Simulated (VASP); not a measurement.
Input of a VASP 6.6.1 run:

INCAR

```
SYSTEM = Fe
  PREC = Accurate
  ENCUT = 520
  EDIFF = 1E-6
  ISMEAR = -1
  SIGMA = 0.1
  LREAL = .False.
  LASPH = .True.
  NELM = 80
  ALGO = Normal
  ISIF = 2
  LWAVE = .False.
  LCHARG = .False.
  GGA = PE
  NBANDS = 15
```

File KPOINTS:

```
regular mesh
0
Gamma
  11 11 11
  0 0 0
```

File POSCAR:

```
Fe
1.0
    0.0000000000      2.4377993968      2.4377993968
    2.4377993968      0.0000000000      2.4377993968
    2.4377993968      2.4377993968      0.0000000000
Fe
2
Direct
    0.1250000000      0.1250000000      0.1250000000
    0.8750000000      0.8750000000      0.8750000000
```

Potentials or basis: VASP PAW PBE potentials, release 64 (Fe).

Command:

```sh
$ cat potpaw_PBE.64/Fe/POTCAR > POTCAR
$ mpirun -np 1 vasp_std > vasp.out
```

Problem. Estimate the pressure.

Solution. -1.4 GPa.

Problem. Predict the band gap on the k mesh.

Solution. Zero (band 8 reaches 3.84 eV, above the bottom of band 9 at 3.18 eV).

Caveat: the run has no spin polarisation. Spin polarisation is off, so any magnetic state and its effect on volume and gap are missing.

Timing: the PBE single point behind this (2 atoms in its input) took 21 s (wall time) on one MPI rank of Intel Xeon 6975P-C. The host was shared with other jobs, which can slow a run.
